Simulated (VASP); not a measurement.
# HfS2 in VASP: a series of runs

Runs on HfS2. Level: PBE+D3(BJ). Tasks: single point.

All numbers are computed with VASP 6.6.1; they aren't measurements. Logs are shortened: lines on timing, memory, paths and dates and some standing lists are left out, and cuts for length are marked.

### Step 1. The cell of the first run

The cell holds a slab with vacuum, 6 atoms: a = 3.618 Å, b = 3.618 Å, c = 23.322 Å, α = 90.00°, β = 90.00°, γ = 120.00°.

### Step 2. Single point, PBE+D3(BJ)

Contents of INCAR:

```
ALGO = Normal
DIPOL = 0.5 0.5 0.387
EDIFF = 1E-6
ENCUT = 400
GGA = PE
GGA_COMPAT = F
IDIPOL = 3
ISIF = 2
ISMEAR = 0
IVDW = 12
LASPH = T
LCHARG = F
LDIPOL = T
LREAL = F
LWAVE = F
NBANDS = 31
NELM = 120
NELMDL = -8
PREC = Accurate
SIGMA = 0.05
```

Contents of KPOINTS:

```
k-points
0
Gamma
  9 9 1
```

Contents of POSCAR:

```
HfS2
1.0
    3.6183523043      0.0000000000      0.0000000000
   -1.8091761521      3.1335850153      0.0000000000
    0.0000000000      0.0000000000     23.3215601229
S Hf
4 2
Direct
    0.6666666667      0.3333333333      0.1929545012
    0.3333333333      0.6666666667      0.3177651933
    0.3333333333      0.6666666667      0.4554060708
    0.0000000000      1.0000000000      0.5802167630
    0.0000000000      0.0000000000      0.2553598473
   -0.3333333333      0.3333333333      0.5178114169
```

Potentials or basis: VASP PAW PBE potentials, release 64 (S, Hf_pv).

The run is started by

```
$ cat potpaw_PBE.64/S/POTCAR potpaw_PBE.64/Hf_pv/POTCAR > POTCAR
$ mpirun -np 1 vasp_std > vasp.out
```

OUTCAR:

```text
EDIFF = 1E-6
   ENCUT = 400
   GGA = PE
   ISIF = 2
   ISMEAR = 0
   IVDW = 12
   LASPH = T
   LREAL = F
   NELM = 120
   NELMDL = -8
   PREC = Accurate
 IVDW          = 12

 ion  position               nearest neighbor table
   1  0.667  0.333  0.193-   5 2.55   5 2.55   5 2.55
   2  0.333  0.667  0.318-   5 2.55   5 2.55   5 2.55
   3  0.333  0.667  0.455-   6 2.55   6 2.55   6 2.55
   4  0.000  0.000  0.580-   6 2.55   6 2.55   6 2.55
   5  0.000  0.000  0.255-   2 2.55   2 2.55   2 2.55   1 2.55   1 2.55   1 2.55
   6  0.667  0.333  0.518-   3 2.55   4 2.55   3 2.55   4 2.55   4 2.55   3 2.55

  LATTYP: Found a hexagonal cell.
 ALAT       =     3.6183523043
 C/A-ratio  =     6.4453536200

  Lattice vectors:

 A1 = (   3.6183523043,   0.0000000000,   0.0000000000)
 A2 = (  -1.8091761521,   3.1335850153,   0.0000000000)
 A3 = (   0.0000000000,   0.0000000000,  23.3215601229)

Analysis of symmetry for initial positions (statically):
=====================================================================
 Subroutine PRICEL returns:
 Original cell was already a primitive cell.

 Routine SETGRP: Setting up the symmetry group for a
 hexagonal supercell.

 Subroutine GETGRP returns: Found 12 space group operations
 (whereof  6 operations were pure point group operations)
 out of a pool of 24 trial point group operations.

The static configuration has the point symmetry C_3v.
 The point group associated with its full space group is D_3d.

Analysis of symmetry for dynamics (positions and initial velocities):
=====================================================================
 Subroutine PRICEL returns:
 Original cell was already a primitive cell.

 Routine SETGRP: Setting up the symmetry group for a
 hexagonal supercell.

 Subroutine GETGRP returns: Found 12 space group operations
 (whereof  6 operations were pure point group operations)
 out of a pool of 24 trial point group operations.

The dynamic configuration has the point symmetry C_3v.
 The point group associated with its full space group is D_3d.

 Subroutine INISYM returns: Found 12 space group operations
 (whereof  6 operations are pure point group operations),
 and found     1 'primitive' translations

----------------------------------------------------------------------------------------

                                     Primitive cell

  volume of cell :     264.4295

  direct lattice vectors                    reciprocal lattice vectors
     3.618352304  0.000000000  0.000000000     0.276368887  0.159561651  0.000000000
    -1.809176152  3.133585015  0.000000000     0.000000000  0.319123303  0.000000000
     0.000000000  0.000000000 23.321560123     0.000000000  0.000000000  0.042878778

  length of vectors
     3.618352304  3.618352304 23.321560123     0.319123303  0.319123303  0.042878778

  position of ions in fractional coordinates (direct lattice)
     0.666666667  0.333333333  0.192954501
     0.333333333  0.666666667  0.317765193
     0.333333333  0.666666667  0.455406071
     0.000000000  0.000000000  0.580216763
     0.000000000  0.000000000  0.255359847
     0.666666667  0.333333333  0.517811417

  ion indices of the primitive-cell ions
   primitive index   ion index
                 1           1
                 2           2
                 3           3
                 4           4
                 5           5
                 6           6

----------------------------------------------------------------------------------------

 KPOINTS: k-points

Automatic generation of k-mesh.
 Grid dimensions read from file:
 generate k-points for:    9    9    1

 Generating k-lattice:

  Cartesian coordinates                     Fractional coordinates (reciprocal lattice)
     0.030707654  0.017729072  0.000000000     0.111111111 -0.000000000  0.000000000
     0.000000000  0.035458145  0.000000000     0.000000000  0.111111111  0.000000000
     0.000000000  0.000000000  0.042878778     0.000000000  0.000000000  1.000000000

  Length of vectors
     0.035458145  0.035458145  0.042878778

  Shift w.r.t. Gamma in fractional coordinates (k-lattice)
     0.000000000  0.000000000  0.000000000

 Subroutine IBZKPT returns following result:
 ===========================================

 Found     12 irreducible k-points:

 Following reciprocal coordinates:
            Coordinates               Weight
  0.000000  0.000000  0.000000      1.000000
  0.111111  0.000000  0.000000      6.000000
  0.222222 -0.000000  0.000000      6.000000
  0.333333  0.000000  0.000000      6.000000
  0.444444 -0.000000  0.000000      6.000000
  0.111111  0.111111  0.000000      6.000000
  0.222222  0.111111  0.000000     12.000000
  0.333333  0.111111  0.000000     12.000000
  0.444444  0.111111  0.000000      6.000000
  0.222222  0.222222  0.000000      6.000000
  0.333333  0.222222  0.000000     12.000000
  0.333333  0.333333  0.000000      2.000000
   k-points           NKPTS =     12   k-points in BZ     NKDIM =     12   number of bands    NBANDS=     31
   number of dos      NEDOS =    301   number of ions     NIONS =      6
   total plane-waves  NPLWV =  92160
   dimension x,y,z NGX =    24 NGY =   24 NGZ =  160
   dimension x,y,z NGXF=    48 NGYF=   48 NGZF=  320
   ions per type =               4   2
   NGX,Y,Z   is equivalent  to a cutoff of  11.03, 11.03, 11.41 a.u.
   NGXF,Y,Z  is equivalent  to a cutoff of  22.05, 22.05, 22.81 a.u.
 SYSTEM =  unknown system
   PREC   = accura    normal or accurate (medium, high low for compatibility)
   ISTART =      0    job   : 0-new  1-cont  2-samecut
   ICHARG =      2    charge: 1-file 2-atom 10-const
   ISPIN  =      1    spin polarized calculation?
   LNONCOLLINEAR =      F non collinear calculations
   LSORBIT =      F    spin-orbit coupling
   LASPH  =      T    aspherical Exc in radial PAW
   ENCUT  =  400.0 eV  29.40 Ry    5.42 a.u.   5.90  5.90 38.03*2*pi/ulx,y,z
   NELM   =    120;   NELMIN=  2; NELMDL= -8     # of ELM steps
   EDIFF  = 0.1E-05   stopping-criterion for ELM
   LREAL  =      F    real-space projection
   EDIFFG = 0.1E-04   stopping-criterion for IOM
   NSW    =      0    number of steps for IOM
   IBRION =     -1    ionic relax: 0-MD 1-quasi-New 2-CG
   NFREE  =      0    steps in history (QN), initial steepest desc. (CG)
   ISIF   =      2    stress and relaxation
[... 40 lines left out ...]
  ext. energy  EPLUGINS =         0.00000000
  ---------------------------------------------------
  free energy    TOTEN  =       -45.76275443 eV

  energy without entropy =      -45.76275443  energy(sigma->0) =      -45.76275443

 E-fermi :  -1.1703     XC(G=0):  -5.3057

 val. band max:       -1.4885465493   @ k =   0.0000   0.0000   0.0000
 cond. band min:      -0.3718659872   @ k =   0.4444  -0.0000   0.0000
 fundamental gap:      1.1166805621
 Fermi energy:        -1.1702618533

 k-point     1 :       0.0000    0.0000    0.0000
  band No.  band energies     occupation
      1     -32.1640      2.00000
      2     -32.1640      2.00000
      3     -32.0504      2.00000
      4     -32.0504      2.00000
      5     -32.0504      2.00000
      6     -32.0504      2.00000
[... 23 lines left out ...]
     30       4.0777      0.00000
     31       4.1780      0.00000

 k-point     2 :       0.1111    0.0000    0.0000
  band No.  band energies     occupation
      1     -32.1595      2.00000
      2     -32.1594      2.00000
      3     -32.0739      2.00000
      4     -32.0739      2.00000
      5     -32.0557      2.00000
      6     -32.0557      2.00000
[... 23 lines left out ...]
     30       3.7212      0.00000
     31       4.0181      0.00000

 k-point     3 :       0.2222   -0.0000    0.0000
  band No.  band energies     occupation
      1     -32.1484      2.00000
      2     -32.1484      2.00000
      3     -32.1325      2.00000
      4     -32.1324      2.00000
      5     -32.0691      2.00000
      6     -32.0691      2.00000
[... 23 lines left out ...]
     30       3.7079      0.00000
     31       4.0511      0.00000

 k-point     4 :       0.3333    0.0000    0.0000
  band No.  band energies     occupation
      1     -32.1993      2.00000
      2     -32.1993      2.00000
      3     -32.1345      2.00000
      4     -32.1344      2.00000
      5     -32.0842      2.00000
      6     -32.0842      2.00000
[... 23 lines left out ...]
     30       4.3194      0.00000
     31       4.4930      0.00000

 k-point     5 :       0.4444   -0.0000    0.0000
  band No.  band energies     occupation
      1     -32.2418      2.00000
      2     -32.2418      2.00000
      3     -32.1259      2.00000
      4     -32.1259      2.00000
      5     -32.0940      2.00000
      6     -32.0940      2.00000
[... 23 lines left out ...]
     30       4.5681      0.00000
     31       4.8577      0.00000

 k-point     6 :       0.1111    0.1111    0.0000
  band No.  band energies     occupation
      1     -32.1515      2.00000
      2     -32.1515      2.00000
      3     -32.1131      2.00000
      4     -32.1131      2.00000
      5     -32.0671      2.00000
      6     -32.0671      2.00000
[... 23 lines left out ...]
     30       3.6269      0.00000
     31       3.8589      0.00000

 k-point     7 :       0.2222    0.1111    0.0000
  band No.  band energies     occupation
      1     -32.1708      2.00000
      2     -32.1708      2.00000
      3     -32.1391      2.00000
      4     -32.1391      2.00000
      5     -32.0862      2.00000
      6     -32.0862      2.00000
[... 23 lines left out ...]
     30       3.6454      0.00000
     31       4.1067      0.00000

 k-point     8 :       0.3333    0.1111    0.0000
  band No.  band energies     occupation
      1     -32.2204      2.00000
      2     -32.2204      2.00000
      3     -32.1282      2.00000
      4     -32.1282      2.00000
      5     -32.1033      2.00000
      6     -32.1033      2.00000
[... 23 lines left out ...]
     30       4.0995      0.00000
     31       4.9598      0.00000

 k-point     9 :       0.4444    0.1111    0.0000
  band No.  band energies     occupation
      1     -32.2398      2.00000
      2     -32.2398      2.00000
      3     -32.1237      2.00000
      4     -32.1237      2.00000
      5     -32.1102      2.00000
      6     -32.1102      2.00000
[... 23 lines left out ...]
     30       4.4203      0.00000
     31       4.6607      0.00000

 k-point    10 :       0.2222    0.2222    0.0000
  band No.  band energies     occupation
      1     -32.2020      2.00000
      2     -32.2020      2.00000
      3     -32.1301      2.00000
      4     -32.1301      2.00000
      5     -32.1161      2.00000
      6     -32.1161      2.00000
[... 23 lines left out ...]
     30       3.7039      0.00000
     31       5.0133      0.00000

 k-point    11 :       0.3333    0.2222    0.0000
  band No.  band energies     occupation
      1     -32.2166      2.00000
      2     -32.2166      2.00000
      3     -32.1431      2.00000
      4     -32.1431      2.00000
      5     -32.1223      2.00000
      6     -32.1222      2.00000
[... 23 lines left out ...]
     30       4.0066      0.00000
     31       5.0189      0.00000

 k-point    12 :       0.3333    0.3333    0.0000
  band No.  band energies     occupation
      1     -32.1869      2.00000
      2     -32.1869      2.00000
      3     -32.1868      2.00000
      4     -32.1868      2.00000
      5     -32.1202      2.00000
      6     -32.1202      2.00000
[... 23 lines left out ...]
     30       4.3515      0.00000
     31       4.4149      0.00000

------------------------ aborting loop because EDIFF is reached ----------------------------------------

 vacuum level on the upper side and lower side of the slab       (xc-potential included)        -0.117        -0.119

 Edisp (eV)   -1.62115

 E8    (eV) :    -0.7188

  FORCE on cell =-STRESS in cart. coord.  units (eV):
  Direction    XX          YY          ZZ          XY          YZ          ZX
  --------------------------------------------------------------------------------------
  -------------------------------------------------------------------------------------
  Total      -0.83644    -0.83644    -0.18545    -0.00000     0.00000     0.00000
  in kB      -5.06800    -5.06800    -1.12361    -0.00000     0.00000     0.00000
  external pressure =       -3.75 kB  Pullay stress =        0.00 kB

 VOLUME and BASIS-vectors are now :
 -----------------------------------------------------------------------------
  energy-cutoff  :      400.00
  volume of cell :      264.43
      direct lattice vectors                 reciprocal lattice vectors
     3.618352304  0.000000000  0.000000000     0.276368887  0.159561651  0.000000000
    -1.809176152  3.133585015  0.000000000     0.000000000  0.319123303  0.000000000
     0.000000000  0.000000000 23.321560123     0.000000000  0.000000000  0.042878778

 POSITION                                       TOTAL-FORCE (eV/Angst)
 -----------------------------------------------------------------------------------
      1.80918      1.04453      4.50000         0.000000     -0.000000      0.072587
     -0.00000      2.08906      7.41078        -0.000000      0.000000     -0.225018
     -0.00000      2.08906     10.62078        -0.000000      0.000000      0.225018
      0.00000      0.00000     13.53156        -0.000000     -0.000000     -0.072587
      0.00000      0.00000      5.95539         0.000000     -0.000000      0.029848
      1.80918      1.04453     12.07617         0.000000     -0.000000     -0.029848
 -----------------------------------------------------------------------------------
    total drift:                                0.000000     -0.000000     -0.000144

  FREE ENERGIE OF THE ION-ELECTRON SYSTEM (eV)
  ---------------------------------------------------
  free  energy   TOTEN  =       -47.3839009106 eV

  energy  without entropy=      -47.3839009106  energy(sigma->0) =      -47.38390091

 vacuum level on the upper side and lower side of the slab         4.753         4.752
```

Wall time 1.8 min (1 thread of Intel Xeon (Emerald Rapids), shared host); peak memory 0.3 GiB.

Results:

```
Free energy                : -47.3839 eV
Largest force              : 0.225 eV/Å
Band gap on the k mesh     : 1.12 eV (least direct gap 1.85 eV)
Dispersion energy per atom : -0.270 eV
```

Forces on the atoms (eV/Å):
```
S    0.000  0.000  0.073
S    0.000  0.000 -0.225
S    0.000  0.000  0.225
S    0.000  0.000 -0.073
Hf   0.000  0.000  0.030
Hf   0.000  0.000 -0.030
```

Caveat: spin-orbit coupling is left out, which moves the levels of the heavy elements.

### Step 3. Single point, PBE+D3(BJ) (layers slid over each other)

Contents of INCAR:

```
SYSTEM = HfS2
ALGO = Normal ; DIPOL = 0.5 0.5 0.381
EDIFF = 1E-6 ; ENCUT = 400
GGA = PE ; GGA_COMPAT = .False.
IDIPOL = 3 ; ISIF = 2
ISMEAR = 0 ; IVDW = 12
LASPH = .True. ; LCHARG = .False.
LDIPOL = .True. ; LREAL = .False.
LWAVE = .False. ; NBANDS = 31
NELM = 120 ; NELMDL = -8
PREC = Accurate ; SIGMA = 0.05
```

Contents of KPOINTS:

```
k-points
0
Gamma
  9 9 1
  0 0 0
```

Contents of POSCAR:

```
HfS2
1.0
    3.6183523043      0.0000000000      0.0000000000
   -1.8091761521      3.1335850153      0.0000000000
    0.0000000000      0.0000000000     23.3215601229
S Hf
4 2
Direct
    0.6666666667      0.3333333333      0.1929545012
    0.3333333333      0.6666666667      0.3177651933
    1.0000000000      0.0000000000      0.4438288008
    0.6666666667      0.3333333333      0.5686394929
    0.0000000000      0.0000000000      0.2553598473
    0.3333333333     -0.3333333333      0.5062341469
```

Potentials or basis: VASP PAW PBE potentials, release 64 (S, Hf_pv).

The run is started by

```
$ cat potpaw_PBE.64/S/POTCAR potpaw_PBE.64/Hf_pv/POTCAR > POTCAR
$ mpirun -np 1 vasp_std > vasp.out
```

Wall time 2.2 min (1 thread of Intel Xeon 8481C, shared host); peak memory 0.3 GiB.

The run converged. Its results:

* Free energy: -47.4464 eV
* Largest force: 0.146 eV/Å
* Band gap on the k mesh: 1.07 eV (least direct gap 2.01 eV)
* Dispersion energy per atom: -0.279 eV

Forces in eV/Å, atoms in the order of the input:
```
S    0.000  0.000  0.079
S    0.000  0.000 -0.146
S    0.000  0.000  0.146
S    0.000  0.000 -0.079
Hf   0.000  0.000  0.023
Hf   0.000  0.000 -0.023
```

Levels at points of the mesh, in eV from the valence-band top:
```csv
k point,band 19,band 20,band 21,band 22,band 23,band 24,band 25,band 26
"(0.00, 0.00, 0.00)",-0.09,-0.09,0.00,0.00,2.04,2.04,2.06,2.06
```

Caveat: the cell differs from its parent crystal (layers slid over each other); spin-orbit coupling is left out, which moves the levels of the heavy elements.

### Step 4. Single point, PBE+D3(BJ) (layers slid over each other)

Contents of INCAR:

```
SYSTEM = HfS2
PREC = Accurate
ENCUT = 400
EDIFF = 1E-6
ISMEAR = 0
SIGMA = 0.05
LREAL = .False.
LASPH = .True.
NELM = 120
ALGO = Normal
ISIF = 2
LWAVE = .False.
LCHARG = .False.
LDIPOL = .True.
IDIPOL = 3
DIPOL = 0.5 0.5 0.407
GGA = PE
IVDW = 12
NBANDS = 31
GGA_COMPAT = .False.
NELMDL = -8
```

Contents of KPOINTS:

```
regular mesh
0
Gamma
  9 9 1
  0 0 0
```

Contents of POSCAR:

```
HfS2
1.0
    3.6183523043      0.0000000000      0.0000000000
   -1.8091761521      3.1335850153      0.0000000000
    0.0000000000      0.0000000000     23.3215601229
S Hf
4 2
Direct
    0.6666666667      0.3333333333      0.1929545012
    0.3333333333      0.6666666667      0.3177651933
    0.6666666667      0.3333333333      0.4952833344
    0.3333333333      0.6666666667      0.6200940266
    0.0000000000      0.0000000000      0.2553598473
    0.0000000000      0.0000000000      0.5576886805
```

The run is started by

```
$ cat potpaw_PBE.64/S/POTCAR potpaw_PBE.64/Hf_pv/POTCAR > POTCAR
$ mpirun -np 1 vasp_std > vasp.out
```

It took 2.9 min on 1 thread of Intel Xeon 8481C, shared host; peak memory 0.3 GiB.

The run converged. Its results:

| Item | Value |
| --- | --- |
| Free energy | -47.3502 eV |
| Largest force | 0.069 eV/Å |
| Band gap on the k mesh | 1.22 eV (least direct gap 2.07 eV) |
| Dispersion energy per atom | -0.251 eV |

Forces in eV/Å, atoms in the order of the input:
```
S    0.000  0.000  0.069
S    0.000  0.000 -0.007
S    0.000  0.000  0.007
S    0.000  0.000 -0.069
Hf   0.000  0.000  0.033
Hf   0.000  0.000 -0.033
```

Levels at points of the mesh, in eV from the valence-band top:
```csv
k point,band 18,band 19,band 20,band 21,band 22,band 23,band 24,band 25,band 26,band 27
"(0.00, 0.00, 0.00)",-0.78,-0.01,-0.01,0.00,0.00,2.07,2.07,2.08,2.08,2.72
```

Caveat: the cell differs from its parent crystal (layers slid over each other); spin-orbit coupling is left out, which moves the levels of the heavy elements.

### Step 5. Summary

| cell | gap on the mesh (eV) | largest force (eV/Å) |
| --- | --- | --- |
| as given, atomic positions A | 1.12 | 0.23 |
| as given, atomic positions B | 1.07 | 0.15 |
| as given, atomic positions C | 1.22 | 0.07 |

Alike in all rows: task single point; level PBE+D3(BJ); potentials or basis VASP PAW PBE potentials, release 64 (S, Hf_pv); no spin polarisation; k mesh 9 × 9 × 1; cutoff (eV) 400; smearing gaussian 0.05 eV.

Caveats: spin-orbit coupling is left out, which moves the levels of the heavy elements.

Absolute energies hang on the potentials; compare differences alone.
